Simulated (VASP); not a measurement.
# CoO (Pm-3m) in VASP: a series of runs

Runs on CoO. Level: r2SCAN+U. Tasks: single point, relaxation of cell and atoms.

All numbers are computed with VASP 6.6.1; they aren't measurements. Logs are shortened: lines on timing, memory, paths and dates and some standing lists are left out, and cuts for length are marked.

## 1. The cell of the first run

Symmetry: Pm-3m, No. 221, cubic system. Conventional cell: a = 2.666 Å, b = 2.666 Å, c = 2.666 Å, α = 90.00°, β = 90.00°, γ = 90.00°. Co (site symmetry m-3m) has 8 O at 2.31 Å and 6 Co at 2.67 Å within 3.1 Å. Within 3.1 Å of O (site symmetry m-3m) lie 8 Co at 2.31 Å and 6 O at 2.67 Å.

## 2. Single point, r2SCAN+U

Contents of POSCAR:

```
CoO
1.0
    2.6660702605      0.0000000000      0.0000000000
    0.0000000000      2.6660702605      0.0000000000
    0.0000000000      0.0000000000      2.6660702605
Co O
1 1
Direct
    0.0000000000      0.0000000000      0.0000000000
    0.5000000000      0.5000000000      0.5000000000
```

Contents of INCAR.step1:

```
SYSTEM = CoO
ALGO = Normal ; EDIFF = 1E-5
ENCUT = 660 ; GGA = PE
GGA_COMPAT = .False. ; ISMEAR = 0
LASPH = .True. ; LCHARG = .False.
LDAU = .True. ; LDAUJ = 0 0
LDAUL = 2 -1 ; LDAUTYPE = 2
LDAUU = 3.32 0 ; LMAXMIX = 4
LREAL = .False. ; LWAVE = .True.
NBANDS = 18 ; NELM = 200
PREC = Accurate ; SIGMA = 0.02
```

Contents of INCAR.step2:

```
SYSTEM = CoO
ALGO = Normal ; EDIFF = 1E-6
ENCUT = 660 ; GGA_COMPAT = .False.
ISIF = 2 ; ISMEAR = 0
ISTART = 1 ; LASPH = .True.
LCHARG = .False. ; LDAU = .True.
LDAUJ = 0 0 ; LDAUL = 2 -1
LDAUPRINT = 1 ; LDAUTYPE = 2
LDAUU = 3.32 0 ; LMAXMIX = 4
LMIXTAU = .True. ; LREAL = .False.
LWAVE = .False. ; METAGGA = R2SCAN
NBANDS = 18 ; NELM = 200
PREC = Accurate ; SIGMA = 0.02
```

Contents of KPOINTS:

```
k-points
0
Gamma
  10 10 10
  0 0 0
```

Potentials or basis: VASP PAW PBE potentials, release 64 (Co_sv, O).

Launch:

```bash
> cat potpaw_PBE.64/Co_sv/POTCAR potpaw_PBE.64/O/POTCAR > POTCAR
> cp INCAR.step1 INCAR
> mpirun -np 1 vasp_std > vasp.out
> cp INCAR.step2 INCAR
> mpirun -np 1 vasp_std > vasp.out
```

OUTCAR:

```text
SYSTEM = CoO
   EDIFF = 1E-6
   ENCUT = 660
   ISIF = 2
   ISMEAR = 0
   ISTART = 1
   LASPH = .True.
   LREAL = .False.
   METAGGA = R2SCAN
   NELM = 200
   PREC = Accurate

 ion  position               nearest neighbor table
   1  0.000  0.000  0.000-
   2  0.500  0.500  0.500-

  LATTYP: Found a simple cubic cell.
 ALAT       =     2.6660702605

  Lattice vectors:

 A1 = (   2.6660702605,   0.0000000000,   0.0000000000)
 A2 = (   0.0000000000,   2.6660702605,   0.0000000000)
 A3 = (   0.0000000000,   0.0000000000,   2.6660702605)

Analysis of symmetry for initial positions (statically):
=====================================================================
 Subroutine PRICEL returns:
 Original cell was already a primitive cell.

 Routine SETGRP: Setting up the symmetry group for a
 simple cubic supercell.

 Subroutine GETGRP returns: Found 48 space group operations
 (whereof 48 operations were pure point group operations)
 out of a pool of 48 trial point group operations.

The static configuration has the point symmetry O_h .

Analysis of symmetry for dynamics (positions and initial velocities):
=====================================================================
 Subroutine PRICEL returns:
 Original cell was already a primitive cell.

 Routine SETGRP: Setting up the symmetry group for a
 simple cubic supercell.

 Subroutine GETGRP returns: Found 48 space group operations
 (whereof 48 operations were pure point group operations)
 out of a pool of 48 trial point group operations.

The dynamic configuration has the point symmetry O_h .

 Subroutine INISYM returns: Found 48 space group operations
 (whereof 48 operations are pure point group operations),
 and found     1 'primitive' translations

----------------------------------------------------------------------------------------

                                     Primitive cell

  volume of cell :      18.9502

  direct lattice vectors                    reciprocal lattice vectors
     2.666070261  0.000000000  0.000000000     0.375083888  0.000000000  0.000000000
     0.000000000  2.666070261  0.000000000     0.000000000  0.375083888  0.000000000
     0.000000000  0.000000000  2.666070261     0.000000000  0.000000000  0.375083888

  length of vectors
     2.666070261  2.666070261  2.666070261     0.375083888  0.375083888  0.375083888

  position of ions in fractional coordinates (direct lattice)
     0.000000000  0.000000000  0.000000000
     0.500000000  0.500000000  0.500000000

  ion indices of the primitive-cell ions
   primitive index   ion index
                 1           1
                 2           2

----------------------------------------------------------------------------------------

 KPOINTS: k-points

Automatic generation of k-mesh.
 Grid dimensions read from file:
 generate k-points for:   10   10   10

 Generating k-lattice:

  Cartesian coordinates                     Fractional coordinates (reciprocal lattice)
     0.037508389  0.000000000  0.000000000     0.100000000  0.000000000  0.000000000
     0.000000000  0.037508389  0.000000000     0.000000000  0.100000000  0.000000000
     0.000000000  0.000000000  0.037508389     0.000000000  0.000000000  0.100000000

  Length of vectors
     0.037508389  0.037508389  0.037508389

  Shift w.r.t. Gamma in fractional coordinates (k-lattice)
     0.000000000  0.000000000  0.000000000

 Subroutine IBZKPT returns following result:
 ===========================================

 Found     56 irreducible k-points:

 Following reciprocal coordinates:
            Coordinates               Weight
  0.000000  0.000000  0.000000      1.000000
  0.100000  0.000000  0.000000      6.000000
  0.200000  0.000000  0.000000      6.000000
  0.300000  0.000000  0.000000      6.000000
  0.400000  0.000000  0.000000      6.000000
  0.500000  0.000000  0.000000      3.000000
[... 16 lines left out ...]
  0.200000  0.100000  0.100000     24.000000
  0.300000  0.100000  0.100000     24.000000
 [... further k-points ...]
   k-points           NKPTS =     56   k-points in BZ     NKDIM =     56   number of bands    NBANDS=     18
   number of dos      NEDOS =    301   number of ions     NIONS =      2
   total plane-waves  NPLWV =  13824
   dimension x,y,z NGX =    24 NGY =   24 NGZ =   24
   dimension x,y,z NGXF=    48 NGYF=   48 NGZF=   48
   ions per type =               1   1
   NGX,Y,Z   is equivalent  to a cutoff of  14.97, 14.97, 14.97 a.u.
   NGXF,Y,Z  is equivalent  to a cutoff of  29.93, 29.93, 29.93 a.u.
 SYSTEM =  CoO
   PREC   = accura    normal or accurate (medium, high low for compatibility)
   ISTART =      1    job   : 0-new  1-cont  2-samecut
   ICHARG =      0    charge: 1-file 2-atom 10-const
   ISPIN  =      1    spin polarized calculation?
   LNONCOLLINEAR =      F non collinear calculations
   LSORBIT =      F    spin-orbit coupling
   LASPH  =      T    aspherical Exc in radial PAW
   ENCUT  =  660.0 eV  48.51 Ry    6.96 a.u.   5.58  5.58  5.58*2*pi/ulx,y,z
   NELM   =    200;   NELMIN=  2; NELMDL=  0     # of ELM steps
   EDIFF  = 0.1E-05   stopping-criterion for ELM
   LREAL  =      F    real-space projection
   EDIFFG = 0.1E-04   stopping-criterion for IOM
   NSW    =      0    number of steps for IOM
   IBRION =     -1    ionic relax: 0-MD 1-quasi-New 2-CG
   NFREE  =      0    steps in history (QN), initial steepest desc. (CG)
   ISIF   =      2    stress and relaxation
   ISYM   =      2    0-nonsym 1-usesym 2-fastsym
   POTIM  = 0.5000    time-step for ionic-motion
   TEBEG  =    0.0;   TEEND  =   0.0 temperature during run
   PSTRESS=    0.0 pullay stress
   NELECT =      23.0000    total number of electrons
   NUPDOWN=      -1.0000    fix difference up-down
   EMIN   =  10.00;   EMAX   =-10.00  energy-range for DOS
   EFERMI =   0.00;   METHOD = LEGACY
   ISMEAR =     0;   SIGMA  =   0.02  broadening in eV -4-tet -1-fermi 0-gaus
   EFERMI_NEDOS =   21; number of points for ismear=-14 and -15
   IALGO  =     38    algorithm
   IMIX   =      4    mixing-type and parameters
     AMIX     =   0.40;   BMIX     =  1.00
     AMIX_MAG =   1.60;   BMIX_MAG =  1.00
  volume/ion in A,a.u.               =       9.48        63.94
  Fermi-wavevector in a.u.,A,eV,Ry     =   1.746275  3.299980 41.490623  3.049475
  Thomas-Fermi vector in A             =   2.817800
   LORBIT       =      0    0 simple, 1 ext, 2 COOP (PROOUT), +10 PAW based schemes
 LDA+U is selected, type is set to LDAUTYPE =  2
   angular momentum for each species LDAUL =     2   -1
   U (eV)           for each species LDAUU =   3.3  0.0
   J (eV)           for each species LDAUJ =   0.0  0.0
   METAGGA = R2SCAN    functional components
   LHFCALC =     F    Hartree Fock is set to
   AEXX    =    0.0000 exact exchange contribution
   IVDW    =     0    specifies the selected vdW correction
   LEPSILON=     F    determine dielectric tensor
   LRPA    =     F    only Hartree local field effects (RPA)
 non-spin polarized calculation
 Gauss-broadening in eV      SIGMA  =   0.02
  energy-cutoff  :      660.00
  volume of cell :       18.95
 maximum number of plane-waves:       740
 NGX is ok and might be reduce to    24
   NGX = 11   NGY = 11   NGZ = 11

atom =   1  type =  1  l = 2

 onsite density matrix

spin component  1

  0.5540 -0.0000 -0.0000 -0.0000  0.0000
 -0.0000  0.5540  0.0000 -0.0000 -0.0000
 -0.0000  0.0000  0.8964 -0.0000 -0.0000
 -0.0000 -0.0000 -0.0000  0.5540  0.0000
  0.0000 -0.0000 -0.0000  0.0000  0.8964

spin component  2

  0.5540 -0.0000 -0.0000 -0.0000  0.0000
 -0.0000  0.5540  0.0000 -0.0000 -0.0000
 -0.0000  0.0000  0.8964 -0.0000 -0.0000
 -0.0000 -0.0000 -0.0000  0.5540  0.0000
  0.0000 -0.0000 -0.0000  0.0000  0.8964

 occupancies and eigenvectors

  o =  0.5540  v =  1.0000  0.0000  0.0000  0.0000  0.0000  0.0000  0.0000  0.0000  0.0000  0.0000      0.0000  0.0000  0.0000  0.0000  0.0000  0.0000  0.0000  0.0000  0.0000  0.0000
  o =  0.5540  v =  0.0000  0.0000  0.0000  0.0000  0.0000  1.0000  0.0000  0.0000  0.0000  0.0000      0.0000  0.0000  0.0000  0.0000  0.0000  0.0000  0.0000  0.0000  0.0000  0.0000
  o =  0.5540  v =  0.0000 -0.9992 -0.0000 -0.0400 -0.0000  0.0000  0.0000  0.0000  0.0000  0.0000      0.0000  0.0000  0.0000  0.0000  0.0000  0.0000  0.0000  0.0000  0.0000  0.0000
  o =  0.5540  v =  0.0000  0.0000  0.0000  0.0000  0.0000  0.0000 -0.9992 -0.0000 -0.0400 -0.0000      0.0000  0.0000  0.0000  0.0000  0.0000  0.0000  0.0000  0.0000  0.0000  0.0000
  o =  0.5540  v =  0.0000  0.0000  0.0000  0.0000  0.0000  0.0000 -0.0400 -0.0000  0.9992 -0.0000      0.0000  0.0000  0.0000  0.0000  0.0000  0.0000  0.0000  0.0000  0.0000  0.0000
  o =  0.5540  v =  0.0000 -0.0400 -0.0000  0.9992 -0.0000  0.0000  0.0000  0.0000  0.0000  0.0000      0.0000  0.0000  0.0000  0.0000  0.0000  0.0000  0.0000  0.0000  0.0000  0.0000
  o =  0.8964  v =  0.0000  0.0000 -0.0162 -0.0000 -0.9999  0.0000  0.0000  0.0000  0.0000  0.0000      0.0000  0.0000  0.0000  0.0000  0.0000  0.0000  0.0000  0.0000  0.0000  0.0000
  o =  0.8964  v =  0.0000  0.0000  0.0000  0.0000  0.0000  0.0000  0.0000 -0.0162 -0.0000 -0.9999      0.0000  0.0000  0.0000  0.0000  0.0000  0.0000  0.0000  0.0000  0.0000  0.0000
  o =  0.8964  v =  0.0000  0.0000 -0.9999 -0.0000  0.0162  0.0000  0.0000  0.0000  0.0000  0.0000      0.0000  0.0000  0.0000  0.0000  0.0000  0.0000  0.0000  0.0000  0.0000  0.0000
  o =  0.8964  v =  0.0000  0.0000  0.0000  0.0000  0.0000  0.0000  0.0000 -0.9999 -0.0000  0.0162      0.0000  0.0000  0.0000  0.0000  0.0000  0.0000  0.0000  0.0000  0.0000  0.0000

 number of electron      22.9999977 magnetization

 Free energy of the ion-electron system (eV)
  ---------------------------------------------------
  ext. energy  EPLUGINS =         0.00000000
  ---------------------------------------------------
  free energy    TOTEN  =       -15.51061475 eV

  energy without entropy =      -15.50950526  energy(sigma->0) =      -15.51006000

 E-fermi :   8.4739     XC(G=0): -13.6341

 val. band max:        8.4709658169   @ k =   0.1000   0.1000   0.0000
 cond. band min:       8.4769673822   @ k =   0.3000   0.0000   0.0000
 fundamental gap:      0.0060015654
 Fermi energy:         8.4739317878

 k-point     1 :       0.0000    0.0000    0.0000
  band No.  band energies     occupation
      1     -89.2838      2.00000
      2     -51.1772      2.00000
      3     -51.1772      2.00000
      4     -51.1772      2.00000
      5     -12.5468      2.00000
      6       4.9416      2.00000
[... 10 lines left out ...]
     17      29.2640      0.00000
     18      29.2640      0.00000

 k-point     2 :       0.1000    0.0000    0.0000
  band No.  band energies     occupation
      1     -89.2831      2.00000
      2     -51.1851      2.00000
      3     -51.1765      2.00000
      4     -51.1765      2.00000
      5     -12.4603      2.00000
      6       4.3265      2.00000
[... 10 lines left out ...]
     17      29.0912      0.00000
     18      29.0912      0.00000

 k-point     3 :       0.2000    0.0000    0.0000
  band No.  band energies     occupation
      1     -89.2813      2.00000
      2     -51.2059      2.00000
      3     -51.1747      2.00000
      4     -51.1747      2.00000
      5     -12.2235      2.00000
      6       2.9841      2.00000
[... 10 lines left out ...]
     17      28.5724      0.00000
     18      28.5724      0.00000

 k-point     4 :       0.3000    0.0000    0.0000
  band No.  band energies     occupation
      1     -89.2790      2.00000
      2     -51.2316      2.00000
      3     -51.1724      2.00000
      4     -51.1724      2.00000
      5     -11.9069      2.00000
      6       1.6476      2.00000
[... 375 lines left out ...]
      4     -51.1834      2.00000
      5     -12.2945      2.00000
      6       4.4065      2.00000
[... 10 lines left out ...]
     17      27.6334      0.00000
     18      30.3007      0.00000

 k-point    23 :       0.2000    0.1000    0.1000
  band No.  band energies     occupation
      1     -89.2799      2.00000
      2     -51.2042      2.00000
      3     -51.1820      2.00000
      4     -51.1817      2.00000
      5     -12.0712      2.00000
      6       3.1296      2.00000
[... 10 lines left out ...]
     17      27.1931      0.00000
     18      29.1990      0.00000

 k-point    24 :       0.3000    0.1000    0.1000
  band No.  band energies     occupation
      1     -89.2777      2.00000
      2     -51.2299      2.00000
      3     -51.1799      2.00000
      4     -51.1792      2.00000
      5     -11.7740      2.00000
      6       1.8746      2.00000
[... 10 lines left out ...]
     17      27.2255      0.00000
     18      27.8507      0.00000

 [... further k-points ...]

------------------------ aborting loop because EDIFF is reached ----------------------------------------

  FORCE on cell =-STRESS in cart. coord.  units (eV):
  Direction    XX          YY          ZZ          XY          YZ          ZX
  --------------------------------------------------------------------------------------
  -------------------------------------------------------------------------------------
  Total       -3.3879494     -3.3879494     -3.3879494     -0.0000000     -0.0000000      0.0000000
  in kB     -286.4393772   -286.4393772   -286.4393772     -0.0000000     -0.0000000      0.0000000
  external PRESSURE =    -286.4393772 kB  Pullay stress =       0.0000000 kB

 VOLUME and BASIS-vectors are now :
 -----------------------------------------------------------------------------
  energy-cutoff  :      660.00
  volume of cell :       18.95
      direct lattice vectors                 reciprocal lattice vectors
     2.666070261  0.000000000  0.000000000     0.375083888  0.000000000  0.000000000
     0.000000000  2.666070261  0.000000000     0.000000000  0.375083888  0.000000000
     0.000000000  0.000000000  2.666070261     0.000000000  0.000000000  0.375083888

 POSITION                                       TOTAL-FORCE (eV/Angst)
 -----------------------------------------------------------------------------------
      0.00000      0.00000      0.00000         0.000000      0.000000      0.000000
      1.33304      1.33304      1.33304         0.000000      0.000000      0.000000
 -----------------------------------------------------------------------------------
    total drift:                                0.000000      0.000000     -0.000000

  FREE ENERGIE OF THE ION-ELECTRON SYSTEM (eV)
  ---------------------------------------------------
  free  energy   TOTEN  =       -15.5106147472 eV

  energy  without entropy=      -15.5095052551  energy(sigma->0) =      -15.51006000
```

Wall time 63 s (1 thread of Intel Xeon Platinum 8259CL at 2.50GHz (Skylake/Cascade Lake), shared host); peak memory 0.15 GiB.

Results:

- Free energy: -15.5106 eV
- Pressure: -28.6 GPa
- Band gap on the k mesh: zero (an odd number of electrons rules out a gap without spin polarisation)

Levels at points of the mesh, in eV from the Fermi level:
```tsv
k point	band 7	band 8	band 9	band 10	band 11	band 12	band 13	band 14	band 15	band 16
(0.00, 0.00, 0.00)	-3.53	-2.87	-2.87	-2.87	-0.05	-0.05	-0.05	1.33	16.08	16.08
(0.50, 0.00, 0.00)	-3.57	-3.57	-3.22	-1.08	0.03	0.97	0.97	6.90	8.61	17.25
(0.50, 0.50, 0.00)	-6.03	-3.07	-2.04	-0.97	-0.89	-0.65	-0.65	6.61	11.89	11.89
(0.50, 0.50, 0.50)	-6.42	-6.42	-0.94	-0.94	1.26	1.26	1.26	7.82	7.82	7.82
```

Eigenvalues of the final occupation matrices:
| site | spin | trace | eigenvalues |
| --- | --- | --- | --- |
| site 1 d | 1 | 3.45 | 0.55 0.55 0.55 0.90 0.90 |
| site 1 d | 2 | 3.45 | 0.55 0.55 0.55 0.90 0.90 |

Caveat: the cell stands under tension; the PAW data sets were made with another functional, which shifts forces and pressure a little; an odd number of electrons without spin polarisation forces a metal; a magnetic or distorted state may lie lower; the run has no spin polarisation; U without spin polarisation on a metal has little footing.

[end of part 1 of 2]
